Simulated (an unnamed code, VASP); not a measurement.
MoSeS: VASP beside the unnamed code

INCAR

```
PREC = Accurate
ENCUT = 400
EDIFF = 1E-6
ISMEAR = 0
SIGMA = 0.04
LREAL = F
LASPH = T
NELM = 120
ALGO = Normal
ISIF = 2
LWAVE = F
LCHARG = T
LDIPOL = T
IDIPOL = 3
DIPOL = 0.5 0.5 0.611
GGA = PS
IVDW = 13
LELF = T
LVHAR = T
LVACPOTAV = T
NBANDS = 20
GGA_COMPAT = F
NELMDL = -8
```

File KPOINTS:

```
Automatic mesh
0
Gamma
  12 12 1
```

The input POSCAR:

```
MoSeS
1.0
    3.1543023929      0.0000000000      0.0000000000
   -1.5771511964      2.7317060034      0.0000000000
    0.0000000000      0.0000000000     25.0752403944
S Mo Se
1 1 1
Direct
    0.3333333333      0.6666666667      0.5438740478
    0.6666666667      0.3333333333      0.6101337525
    0.3333333333      0.6666666667      0.6780266117
```

Input for the unnamed code:

```yaml
crystal:
  lattice:
    - [3.1543023929, 0.0, 0.0]
    - [-1.5771511964, 2.7317060034, 0.0]
    - [0.0, 0.0, 25.0752403944]
  atoms:
    - { symbol: S, position: [0.3333333333, 0.6666666667, 0.5438740478] }
    - { symbol: Mo, position: [0.6666666667, 0.3333333333, 0.6101337525] }
    - { symbol: Se, position: [0.3333333333, 0.6666666667, 0.6780266117] }
basis:
  ecutwfc: 420
kpoints:
  mp_grid: { grid: [12, 12, 1] }
hamiltonian:
  xc: pbesol
  dispersion: d4
  pseudopotentials: { kind: paw, paw: { folder: soft_1 } }
scf:
  occupations: { method: gaussian, width: 0.04 }
  n_extra_bands: 7
  max_iter: 160
output:
  forces: true
  eigenvalues: true
  write_density: true
  write_potential: true
  elf: true
  volumetric_format: npy
efield:
  axis: 3
  dipole_correction: true
```

Alike in both runs: task single point; functional PBEsol; dispersion D4; k mesh 12 × 12 × 1; occupations gaussian, width 0.04 eV; no spin polarisation.

```csv
,VASP,unnamed code
version,VASP 6.6.1,unnamed code
potentials or method,"VASP PAW PBE potentials, release 64 (S, Mo_sv, Se), cutoff 400 eV","scalar-relativistic, plane waves, PAW"
valence electrons in the cell,26,36
```

```csv
,VASP,unnamed code,unnamed code less VASP
gap on the k mesh at the Fermi level (eV),1.50,1.49,-0.003
least direct gap on the mesh (eV),1.95,1.95,-0.003
rms of the force components (eV/Å),0.873,0.863,-0.0097
```

VASP's potentials were made for PBE, not for PBEsol, and the unnamed code warns of the same on its side. Atom by atom the forces differ by 0.023 eV/Å (rms over components). VASP's potentials hold 26 valence electrons a cell and the unnamed code's 36, so a difference there can come from the potentials and not from the codes.

Run times:

- unnamed code: 1.5 s of wall time on 4 threads of an AMD EPYC 9R45 (Zen 5), started by `dft run input.yaml --threads 4 --pin off --max-ram 10240MiB --backend cpu --events-out ev --progress --plain --runs-dir out`.

Each run was timed once on a host shared with other jobs, which can slow it. A time includes anything else that the run computed. The unnamed code was a development build.
